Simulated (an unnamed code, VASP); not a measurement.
One calculation of Rh, two programs

File POSCAR:

```
Rh
1.0
    2.8129084135      0.0000000000      0.0000000000
   -1.4064542067      2.4360501446      0.0000000000
    0.0000000000      0.0000000000      4.2956343300
Rh
2
Direct
    0.6666666667      0.3333333333      0.7500000000
    0.3333333333      0.6666666667      0.2500000000
```

INCAR.step1

```
PREC = Accurate ; ENCUT = 520
ISMEAR = 0 ; SIGMA = 0.15
LREAL = F ; LASPH = T
NELM = 100 ; NBANDS = 22
GGA = PE ; ALGO = Normal
EDIFF = 1E-4 ; LWAVE = T
LCHARG = F
```

File INCAR.step2:

```
PREC = Accurate ; ENCUT = 520
EDIFF = 1E-6 ; ISMEAR = 0
SIGMA = 0.15 ; LREAL = F
LASPH = T ; NELM = 100
ALGO = Normal ; ISIF = 2
LWAVE = F ; LCHARG = F
METAGGA = R2SCAN ; LMIXTAU = T
NBANDS = 22 ; ISTART = 1
```

Contents of KPOINTS:

```
Automatic mesh
0
Gamma
  18 18 12
```

Input for the unnamed code:

```yaml
crystal:
  lattice:
    - [2.8129084135, 0.0, 0.0]
    - [-1.4064542067, 2.4360501446, 0.0]
    - [0.0, 0.0, 4.29563433]
  atoms:
    - { symbol: Rh, position: [0.6666666667, 0.3333333333, 0.75] }
    - { symbol: Rh, position: [0.3333333333, 0.6666666667, 0.25] }
basis:
  ecutwfc: 500
kpoints:
  mp_grid: { grid: [18, 18, 12] }
hamiltonian:
  xc: r2scan
scf:
  occupations: { method: gaussian, width: 0.15 }
output:
  forces: true
  stress: true
  eigenvalues: true
```

Change from the starting cell: strain +0.030 along x and y, -0.030 along z, atoms carried along.

Alike in both runs: task single point; functional r2SCAN; k mesh 18 × 18 × 12; occupations gaussian, width 0.15 eV; no spin polarisation.

|  | VASP | unnamed code |
| --- | --- | --- |
| version | VASP 6.6.1 | unnamed code |
| potentials or method | VASP PAW PBE potentials, release 64 (Rh_pv) | scalar-relativistic, plane waves, PAW |
| plane-wave cutoff (eV) | 520 | 500 |
| valence electrons in the cell | 30 | 34 |

```tsv
	VASP	unnamed code	unnamed code less VASP
gap on the k mesh at the Fermi level (eV)	none	none	-
pressure (GPa)	-13.8	-14.6	-0.87
traceless stress, the component that is largest in VASP (GPa)	6.57	6.39	-0.174
```

VASP's potentials were made for PBE, not for r2SCAN. A gap of «none» marks a metal or a gap that the smearing closes. VASP's potentials hold 30 valence electrons a cell and the unnamed code's 34, so a difference there can come from the potentials and not from the codes.

How long it took:

|  | unnamed code | VASP |
| --- | --- | --- |
| wall time | 34 s | not given |
| run on | 1 thread | 1 core |
| processor | Intel Xeon at 2.5 GHz (Skylake/Cascade Lake) | Intel Xeon Platinum 8124M (Skylake/Cascade Lake) |
| launch command | `dft run input.yaml --threads 1 --pin off --max-ram 2560MiB --backend cpu --events-out ev --progress --plain --runs-dir out` | `mpirun -np 1 vasp_std > vasp.out` |

Each run was timed once on a host shared with other jobs, which can slow it. A run may also have computed things that aren't shown. The unnamed code was a development build.
